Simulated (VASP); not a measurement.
# Nb3C (Fm-3m) in VASP: notebook

Nb3C is run at these levels: PBE; tasks: single point.

Everything below comes from runs of VASP 6.6.1. Logs are shortened: lines on timing, memory, paths and dates and some standing lists are left out, and cuts for length are marked.

## 1. The cell of the first run

The structure is cubic, space group Fm-3m (No. 225). The conventional cell has a = 6.508 Å, b = 6.508 Å, c = 6.508 Å, α = 90.00°, β = 90.00°, γ = 90.00°. Within 3.7 Å of Nb (site symmetry m-3m) lie 8 Nb at 2.82 Å and 6 C at 3.25 Å. Nb (site symmetry -43m) has 10 Nb at 2.82 to 3.25 Å and 4 C at 2.82 Å within 3.7 Å. C (site symmetry m-3m) has 14 Nb at 2.82 to 3.25 Å within 3.7 Å.

The cell was generated, and may not be a known phase.

## 2. Single point, PBE

File INCAR:

```
PREC     = Accurate       # precision mode
ENCUT    = 600            # plane-wave cutoff, eV
EDIFF    = 1E-6           # SCF threshold, eV
ISMEAR   = 0              # smearing method
SIGMA    = 0.1            # smearing width, eV
LREAL    = F              # projectors in reciprocal space
LASPH    = T              # aspherical terms in the spheres
NELM     = 120            # most SCF steps
ALGO     = Normal         # electronic algorithm
ISIF     = 2              # what is computed and relaxed
LWAVE    = F              # write WAVECAR
LCHARG   = T              # write CHGCAR
GGA      = PE             # functional
LELF     = T              # ELF
LVHAR    = T            
NBANDS   = 30             # bands
GGA_COMPAT= F
```

File KPOINTS:

```
regular mesh
0
Gamma
  4 4 4
```

File POSCAR:

```
Nb3C
1.0
    0.0000000000      3.2540835200      3.2540835200
    3.2540835200      0.0000000000      3.2540835200
    3.2540835200      3.2540835200      0.0000000000
Nb C
3 1
Direct
    0.0000000000      0.0000000000      0.0000000000
    0.2500000000      0.2500000000      0.2500000000
    0.7500000000      0.7500000000      0.7500000000
    0.5000000000      0.5000000000      0.5000000000
```

Potentials or basis: VASP PAW PBE potentials, release 64 (Nb_sv, C).

Started as:

```bash
$ cat potpaw_PBE.64/Nb_sv/POTCAR potpaw_PBE.64/C/POTCAR > POTCAR
$ mpirun -np 1 vasp_std > vasp.out
```

OUTCAR:

```text
PREC = Accurate
   ENCUT = 600
   EDIFF = 1E-6
   ISMEAR = 0
   LREAL = F
   LASPH = T
   NELM = 120
   ISIF = 2
   GGA = PE

 ion  position               nearest neighbor table
   1  0.000  0.000  0.000-   3 2.82   3 2.82   3 2.82   2 2.82   3 2.82   2 2.82   2 2.82   2 2.82

   2  0.250  0.250  0.250-   1 2.82   1 2.82   1 2.82   1 2.82
   3  0.750  0.750  0.750-   1 2.82   1 2.82   1 2.82   1 2.82
   4  0.500  0.500  0.500-

  LATTYP: Found a face centered cubic cell.
 ALAT       =     6.5081670400

  Lattice vectors:

 A1 = (   0.0000000000,   3.2540835200,   3.2540835200)
 A2 = (   3.2540835200,   0.0000000000,   3.2540835200)
 A3 = (   3.2540835200,   3.2540835200,   0.0000000000)

Analysis of symmetry for initial positions (statically):
=====================================================================
 Subroutine PRICEL returns:
 Original cell was already a primitive cell.

 Routine SETGRP: Setting up the symmetry group for a
 face centered cubic supercell.

 Subroutine GETGRP returns: Found 48 space group operations
 (whereof 48 operations were pure point group operations)
 out of a pool of 48 trial point group operations.

The static configuration has the point symmetry O_h .

Analysis of symmetry for dynamics (positions and initial velocities):
=====================================================================
 Subroutine PRICEL returns:
 Original cell was already a primitive cell.

 Routine SETGRP: Setting up the symmetry group for a
 face centered cubic supercell.

 Subroutine GETGRP returns: Found 48 space group operations
 (whereof 48 operations were pure point group operations)
 out of a pool of 48 trial point group operations.

The dynamic configuration has the point symmetry O_h .

 Subroutine INISYM returns: Found 48 space group operations
 (whereof 48 operations are pure point group operations),
 and found     1 'primitive' translations

----------------------------------------------------------------------------------------

                                     Primitive cell

  volume of cell :      68.9154

  direct lattice vectors                    reciprocal lattice vectors
     0.000000000  3.254083520  3.254083520    -0.153653094  0.153653094  0.153653094
     3.254083520  0.000000000  3.254083520     0.153653094 -0.153653094  0.153653094
     3.254083520  3.254083520  0.000000000     0.153653094  0.153653094 -0.153653094

[... 69 lines left out ...]
   NELM   =    120;   NELMIN=  2; NELMDL= -5     # of ELM steps
   EDIFF  = 0.1E-05   stopping-criterion for ELM
   LREAL  =      F    real-space projection
   EDIFFG = 0.1E-04   stopping-criterion for IOM
   NSW    =      0    number of steps for IOM
   IBRION =     -1    ionic relax: 0-MD 1-quasi-New 2-CG
   NFREE  =      0    steps in history (QN), initial steepest desc. (CG)
   ISIF   =      2    stress and relaxation
   ISYM   =      2    0-nonsym 1-usesym 2-fastsym
   POTIM  = 0.5000    time-step for ionic-motion
   TEBEG  =    0.0;   TEEND  =   0.0 temperature during run
   PSTRESS=    0.0 pullay stress
   NELECT =      43.0000    total number of electrons
   NUPDOWN=      -1.0000    fix difference up-down
   EMIN   =  10.00;   EMAX   =-10.00  energy-range for DOS
   EFERMI =   0.00;   METHOD = LEGACY
   ISMEAR =     0;   SIGMA  =   0.10  broadening in eV -4-tet -1-fermi 0-gaus
   EFERMI_NEDOS =   21; number of points for ismear=-14 and -15
   IALGO  =     38    algorithm
   IMIX   =      4    mixing-type and parameters
     AMIX     =   0.40;   BMIX     =  1.00
     AMIX_MAG =   1.60;   BMIX_MAG =  1.00
  volume/ion in A,a.u.               =      17.23       116.27
  Fermi-wavevector in a.u.,A,eV,Ry     =   1.398918  2.643572 26.626218  1.956972
  Thomas-Fermi vector in A             =   2.522029
   LORBIT       =      0    0 simple, 1 ext, 2 COOP (PROOUT), +10 PAW based schemes
   GGA     = PE    functional components
   LHFCALC =     F    Hartree Fock is set to
   AEXX    =    0.0000 exact exchange contribution
   IVDW    =     0    specifies the selected vdW correction
   LEPSILON=     F    determine dielectric tensor
   LRPA    =     F    only Hartree local field effects (RPA)
 non-spin polarized calculation
 Gauss-broadening in eV      SIGMA  =   0.10
  energy-cutoff  :      600.00
  volume of cell :       68.92
 maximum number of plane-waves:      2332
 NGX is ok and might be reduce to    40

 number of electron      42.9999999 magnetization

 Free energy of the ion-electron system (eV)
  ---------------------------------------------------
  ext. energy  EPLUGINS =         0.00000000
  ---------------------------------------------------
  free energy    TOTEN  =       -35.43389280 eV

  energy without entropy =      -35.42040348  energy(sigma->0) =      -35.42714814

 E-fermi :   9.5344     XC(G=0): -11.8772

 val. band max:        9.4817163575   @ k =   0.2500   0.2500   0.0000
 cond. band min:       9.5763880570   @ k =   0.2500   0.0000   0.0000
 fundamental gap:      0.0946716995
 Fermi energy:         9.5344429386

 k-point     1 :       0.0000    0.0000    0.0000
  band No.  band energies     occupation
      1     -45.4919      2.00000
      2     -45.3859      2.00000
      3     -44.7043      2.00000
      4     -21.5967      2.00000
      5     -21.5967      2.00000
      6     -21.5967      2.00000
[... 253 lines left out ...]
     29      13.1398      0.00000
     30      13.1398      0.00000

------------------------ aborting loop because EDIFF is reached ----------------------------------------

  FORCE on cell =-STRESS in cart. coord.  units (eV):
  Direction    XX          YY          ZZ          XY          YZ          ZX
  --------------------------------------------------------------------------------------
  -------------------------------------------------------------------------------------
  Total       -8.2899151     -8.2899151     -8.2899151      0.0000000     -0.0000000      0.0000000
  in kB     -192.7278978   -192.7278978   -192.7278978      0.0000000     -0.0000000      0.0000000
  external PRESSURE =    -192.7278978 kB  Pullay stress =       0.0000000 kB

 VOLUME and BASIS-vectors are now :
 -----------------------------------------------------------------------------
  energy-cutoff  :      600.00
  volume of cell :       68.92
      direct lattice vectors                 reciprocal lattice vectors
     0.000000000  3.254083520  3.254083520    -0.153653094  0.153653094  0.153653094
     3.254083520  0.000000000  3.254083520     0.153653094 -0.153653094  0.153653094
     3.254083520  3.254083520  0.000000000     0.153653094  0.153653094 -0.153653094

 POSITION                                       TOTAL-FORCE (eV/Angst)
 -----------------------------------------------------------------------------------
      0.00000      0.00000      0.00000        -0.000000      0.000000     -0.000000
      1.62704      1.62704      1.62704        -0.000000     -0.000000     -0.000000
      4.88113      4.88113      4.88113         0.000000      0.000000      0.000000
      3.25408      3.25408      3.25408        -0.000000      0.000000     -0.000000
 -----------------------------------------------------------------------------------
    total drift:                               -0.000000     -0.000000      0.000000

  FREE ENERGIE OF THE ION-ELECTRON SYSTEM (eV)
  ---------------------------------------------------
  free  energy   TOTEN  =       -35.4338928003 eV

  energy  without entropy=      -35.4204034827  energy(sigma->0) =      -35.42714814
```

OSZICAR:

```text
N       E                     dE             d eps       ncg     rms          rms(c)
DAV:   1     0.554417288265E+03    0.55442E+03   -0.24747E+04   480   0.162E+03
DAV:   2     0.618370014368E+01   -0.54823E+03   -0.53471E+03   548   0.624E+02
DAV:   3    -0.347532232473E+02   -0.40937E+02   -0.38675E+02   912   0.127E+02
DAV:   4    -0.372434350248E+02   -0.24902E+01   -0.24289E+01   712   0.247E+01
DAV:   5    -0.374038934176E+02   -0.16046E+00   -0.15996E+00   872   0.683E+00    0.115E+01
DAV:   6    -0.359675859401E+02    0.14363E+01   -0.11034E+01   802   0.224E+01    0.558E+00
DAV:   7    -0.354614627969E+02    0.50612E+00   -0.23108E+00   858   0.103E+01    0.288E+00
DAV:   8    -0.354370263947E+02    0.24436E-01   -0.42146E-01   736   0.492E+00    0.135E+00
DAV:   9    -0.354289801233E+02    0.80463E-02   -0.94676E-02   776   0.263E+00    0.849E-01
DAV:  10    -0.354343203527E+02   -0.53402E-02   -0.22649E-02   728   0.994E-01    0.319E-01
DAV:  11    -0.354338774274E+02    0.44293E-03   -0.63020E-03   746   0.448E-01    0.360E-02
DAV:  12    -0.354338956184E+02   -0.18191E-04   -0.52711E-04   792   0.151E-01    0.317E-02
DAV:  13    -0.354338954457E+02    0.17265E-06   -0.40631E-05   796   0.527E-02    0.946E-03
DAV:  14    -0.354338925414E+02    0.29044E-05   -0.92388E-06   680   0.141E-02    0.572E-03
DAV:  15    -0.354338928003E+02   -0.25892E-06   -0.77412E-07   424   0.784E-03
   1 F= -.35433893E+02 E0= -.35427148E+02  d E =-.134893E-01
```

Run time: 52 s. Hardware: 1 thread of Intel Xeon 8481C, shared host; peak memory 0.24 GiB.

Results:

```
Free energy            : -35.4339 eV
Pressure               : -19.3 GPa
Band gap on the k mesh : zero (an odd number of electrons rules out a gap without spin polarisation)
```

Caveat: the k points lie up to 0.42 Å⁻¹ apart, too coarse for converged energies and pressures of a metal.

## 3. Single point, PBE

This run uses another cell than the first one, of 14.77 Å³/atom.

Edit INCAR of step 2 so:

```diff
@@ -11,6 +11,4 @@
 LWAVE    = F              # write WAVECAR
-LCHARG   = T              # write CHGCAR
+LCHARG   = F              # write CHGCAR
 GGA      = PE             # functional
-LELF     = T              # ELF
-LVHAR    = T            
 NBANDS   = 30             # bands
```

File KPOINTS:

```
Automatic mesh
0
Gamma
  4 4 4
```

File POSCAR:

```
Nb3C
1.0
    0.0000000000      3.0911764732      3.0911764732
    3.0911764732      0.0000000000      3.0911764732
    3.0911764732      3.0911764732      0.0000000000
Nb C
3 1
Direct
    0.0000000000      0.0000000000      0.0000000000
    0.2500000000      0.2500000000      0.2500000000
    0.7500000000      0.7500000000      0.7500000000
    0.5000000000      0.5000000000      0.5000000000
```

Potentials or basis: VASP PAW PBE potentials, release 64 (Nb_sv, C).

Started as:

```bash
$ cat potpaw_PBE.64/Nb_sv/POTCAR potpaw_PBE.64/C/POTCAR > POTCAR
$ mpirun -np 1 vasp_std > vasp.out
```

OUTCAR:

```text
PREC = Accurate
   ENCUT = 600
   EDIFF = 1E-6
   ISMEAR = 0
   LREAL = F
   LASPH = T
   NELM = 120
   ISIF = 2
   GGA = PE

 ion  position               nearest neighbor table
   1  0.000  0.000  0.000-   3 2.68   2 2.68   3 2.68   2 2.68   3 2.68   3 2.68   2 2.68   2 2.68

   2  0.250  0.250  0.250-   1 2.68   1 2.68   1 2.68   1 2.68
   3  0.750  0.750  0.750-   1 2.68   1 2.68   1 2.68   1 2.68
   4  0.500  0.500  0.500-
[... 444 lines left out ...]

  FORCE on cell =-STRESS in cart. coord.  units (eV):
  Direction    XX          YY          ZZ          XY          YZ          ZX
  --------------------------------------------------------------------------------------
  -------------------------------------------------------------------------------------
  Total       -0.0322600     -0.0322600     -0.0322600     -0.0000000     -0.0000000     -0.0000000
  in kB       -0.8749317     -0.8749317     -0.8749317     -0.0000000     -0.0000000     -0.0000000
  external PRESSURE =      -0.8749317 kB  Pullay stress =       0.0000000 kB

 VOLUME and BASIS-vectors are now :
 -----------------------------------------------------------------------------
  energy-cutoff  :      600.00
  volume of cell :       59.07
      direct lattice vectors                 reciprocal lattice vectors
     0.000000000  3.091176473  3.091176473    -0.161750713  0.161750713  0.161750713
     3.091176473  0.000000000  3.091176473     0.161750713 -0.161750713  0.161750713
     3.091176473  3.091176473  0.000000000     0.161750713  0.161750713 -0.161750713

 POSITION                                       TOTAL-FORCE (eV/Angst)
 -----------------------------------------------------------------------------------
      0.00000      0.00000      0.00000        -0.000000     -0.000000      0.000000
      1.54559      1.54559      1.54559         0.000000     -0.000000      0.000000
      4.63676      4.63676      4.63676        -0.000000      0.000000     -0.000000
      3.09118      3.09118      3.09118        -0.000000     -0.000000      0.000000
 -----------------------------------------------------------------------------------
    total drift:                                0.000000      0.000000      0.000000

  FREE ENERGIE OF THE ION-ELECTRON SYSTEM (eV)
  ---------------------------------------------------
  free  energy   TOTEN  =       -36.1306443970 eV

  energy  without entropy=      -36.1124122517  energy(sigma->0) =      -36.12152832
```

Run time: 26 s. Hardware: 1 thread of Intel Xeon (Emerald Rapids), shared host; peak memory 0.2 GiB.

Results:

| Property | Result |
| --- | --- |
| Free energy | -36.1306 eV |
| Pressure | -0.1 GPa |
| Band gap on the k mesh | zero (an odd number of electrons rules out a gap without spin polarisation) |

Caveat: the k points lie up to 0.44 Å⁻¹ apart, too coarse for converged energies and pressures of a metal.

The gap in the log of VASP goes by the Fermi energy; the results here count the filled bands.